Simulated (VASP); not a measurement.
In2O3: single point with PBE

The system is In2O3.

```
CELL_PARAMETERS angstrom
-5.08836 5.08836 5.08836
5.08836 -5.08836 5.08836
5.08836 5.08836 -5.08836
ATOMIC_POSITIONS crystal
In 0.28402 0.53402 0.75000
In 0.71598 0.46598 0.25000
In 0.00000 0.50000 0.00000
In 0.00000 0.00000 0.50000
In 0.75000 0.28402 0.53402
In 0.25000 0.71598 0.46598
In 0.78402 0.03402 0.75000
In 0.21598 0.96598 0.25000
In 0.53402 0.75000 0.28402
In 0.75000 0.78402 0.03402
In 0.50000 0.00000 0.00000
In 0.50000 0.50000 0.50000
In 0.25000 0.21598 0.96598
In 0.46598 0.25000 0.71598
In 0.96598 0.25000 0.21598
In 0.03402 0.75000 0.78402
O 0.53689 0.77215 0.54476
O 0.77215 0.54476 0.53689
O 0.50788 0.23526 0.96311
O 0.77261 0.72785 0.26474
O 0.22785 0.45524 0.46311
O 0.27261 0.00788 0.04476
O 0.45524 0.46311 0.22785
O 0.95524 0.72739 0.99212
O 0.73526 0.22739 0.27215
O 0.96311 0.50788 0.23526
O 0.23526 0.96311 0.50788
O 0.04476 0.27261 0.00788
O 0.03689 0.49212 0.76474
O 0.72739 0.99212 0.95524
O 0.27215 0.73526 0.22739
O 0.99212 0.95524 0.72739
O 0.72785 0.26474 0.77261
O 0.26474 0.77261 0.72785
O 0.22739 0.27215 0.73526
O 0.49212 0.76474 0.03689
O 0.00788 0.04476 0.27261
O 0.76474 0.03689 0.49212
O 0.54476 0.53689 0.77215
O 0.46311 0.22785 0.45524
```

```
Program                : VASP 6.6.1
Task                   : single point
Functional             : PBE
Potentials or basis    : VASP PAW PBE potentials, release 64 (In_d, O)
Cutoff                 : 520 eV
k mesh                 : 4 × 4 × 4
Occupations            : gaussian, width 0.1 eV
Spin                   : no spin polarisation
Dipole correction      : no
Further INCAR settings : LREAL = Auto; ALGO = Normal; EDIFF = 1e-06; NBANDS = 202
```

```
Pressure               : 5.7 GPa
Largest force          : 0.062 eV/Å
Band gap on the k mesh : 1.11 eV
```

Forces in eV/Å, atoms in the order of the input:
```
In   0.000  0.000 -0.036
In   0.000  0.000  0.036
In   0.000  0.000  0.000
In   0.000  0.000  0.000
In  -0.036  0.000  0.000
In   0.036  0.000  0.000
In   0.000  0.000 -0.036
In   0.000  0.000  0.036
In   0.000 -0.036  0.000
In  -0.036  0.000  0.000
In   0.000  0.000  0.000
In   0.000  0.000  0.000
In   0.036  0.000  0.000
In   0.000  0.036  0.000
In   0.000  0.036  0.000
In   0.000 -0.036  0.000
O    0.059  0.018 -0.003
O    0.018 -0.003  0.059
O   -0.018  0.003  0.059
O   -0.059  0.018  0.003
O   -0.018  0.003 -0.059
O    0.059  0.018  0.003
O    0.003 -0.059 -0.018
O   -0.003 -0.059 -0.018
O   -0.003  0.059 -0.018
O    0.059 -0.018  0.003
O    0.003  0.059 -0.018
O    0.003  0.059  0.018
O   -0.059  0.018 -0.003
O   -0.059 -0.018 -0.003
O   -0.018 -0.003  0.059
O   -0.018 -0.003 -0.059
O    0.018  0.003 -0.059
O    0.003 -0.059  0.018
O    0.059 -0.018 -0.003
O    0.018 -0.003 -0.059
O    0.018  0.003  0.059
O   -0.003 -0.059  0.018
O   -0.003  0.059  0.018
O   -0.059 -0.018  0.003
```

Levels at points of the mesh, in eV from the valence-band top:
| k point | band 172 | band 173 | band 174 | band 175 | band 176 | band 177 | band 178 | band 179 | band 180 | band 181 |
| --- | --- | --- | --- | --- | --- | --- | --- | --- | --- | --- |
| (0.00, 0.00, 0.00) | -0.24 | -0.24 | 0.00 | 0.00 | 0.00 | 1.11 | 5.43 | 5.43 | 5.43 | 5.49 |
| (0.50, 0.00, 0.00) | -0.21 | -0.14 | -0.14 | -0.03 | -0.03 | 3.18 | 3.18 | 4.91 | 4.91 | 5.00 |
| (0.50, 0.50, 0.50) | -0.23 | -0.22 | -0.22 | -0.22 | -0.15 | 4.07 | 4.07 | 4.07 | 4.12 | 4.12 |

Wall time 5.9 min on 1 × NVIDIA H100 80GB with 1 thread of AMD EPYC 7R13 Processor (Zen 3), on a shared host, peak memory 1.9 GiB.

Caveat: the cell stands under pressure; spin-orbit coupling is left out, which moves the levels of the heavy elements.
